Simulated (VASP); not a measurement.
A run of VASP 6.6.1 is set up as follows.

File INCAR:

```
SYSTEM = SnO2
PREC = Accurate
ENCUT = 520
EDIFF = 1E-6
ISMEAR = 0
SIGMA = 0.05
LREAL = Auto
LASPH = .TRUE.
NELM = 80
ALGO = Normal
ISIF = 2
LWAVE = .FALSE.
LCHARG = .FALSE.
GGA = PE
NBANDS = 151
LUSENCCL = .FALSE.
```

File KPOINTS:

```
regular mesh
0
G
  1 1 10
  0 0 0
```

Contents of POSCAR:

```
SnO2
1.0
   20.5000000000      0.0000000000      0.0000000000
    0.0000000000     20.8000000000      0.0000000000
    0.0000000000      0.0000000000      3.2380690891
Sn O
10 20
Direct
    0.2645161145      0.2679125167      0.0000000000
    0.2645161145      0.5000000000      0.0000000000
    0.5000000000      0.2679125167      0.0000000000
    0.5000000000      0.5000000000      0.0000000000
    0.5000000000      0.7320874833      0.0000000000
    0.7354838855      0.5000000000      0.0000000000
    0.3822580572      0.3839562583      0.5000000000
    0.3822580572      0.6160437417      0.5000000000
    0.6177419428      0.3839562583      0.5000000000
    0.6177419428      0.6160437417      0.5000000000
    0.3367023487      0.3390576033      0.0000000000
    0.3367023487      0.5711450866      0.0000000000
    0.5721862342      0.3390576033      0.0000000000
    0.5721862342      0.5711450866      0.0000000000
    0.3100718230      0.2230138616      0.5000000000
    0.3100718230      0.4551013449      0.5000000000
    0.5455557086      0.2230138616      0.5000000000
    0.5455557086      0.4551013449      0.5000000000
    0.5455557086      0.6871888283      0.5000000000
    0.7810395941      0.4551013449      0.5000000000
    0.4278137658      0.4288549134      0.0000000000
    0.4278137658      0.6609423967      0.0000000000
    0.6632976513      0.4288549134      0.0000000000
    0.6632976513      0.6609423967      0.0000000000
    0.2189604059      0.3128111717      0.5000000000
    0.2189604059      0.5448986551      0.5000000000
    0.4544442914      0.3128111717      0.5000000000
    0.4544442914      0.5448986551      0.5000000000
    0.4544442914      0.7769861384      0.5000000000
    0.6899281770      0.5448986551      0.5000000000
```

Potentials or basis: VASP PAW PBE potentials, release 64 (Sn_d, O).

Command:

```console
$ cat potpaw_PBE.64/Sn_d/POTCAR potpaw_PBE.64/O/POTCAR > POTCAR
$ mpirun -np 1 vasp_std > vasp.out
```

(1) Estimate the largest force.

(2) Predict the band gap on the k mesh.

Answers

(1) 2.581 eV/Å.

(2) zero (bands 130 and 131 overlap by 0.24 eV).

Caveat: spin-orbit coupling is left out, which moves the levels of the heavy elements.

The PBE single point behind this (30 atoms in its input) took 5.2 min of wall time on one NVIDIA H100 GPU, with one MPI rank of AMD EPYC 7R13 (Zen 3). The host and GPU were shared, so the time is rough.
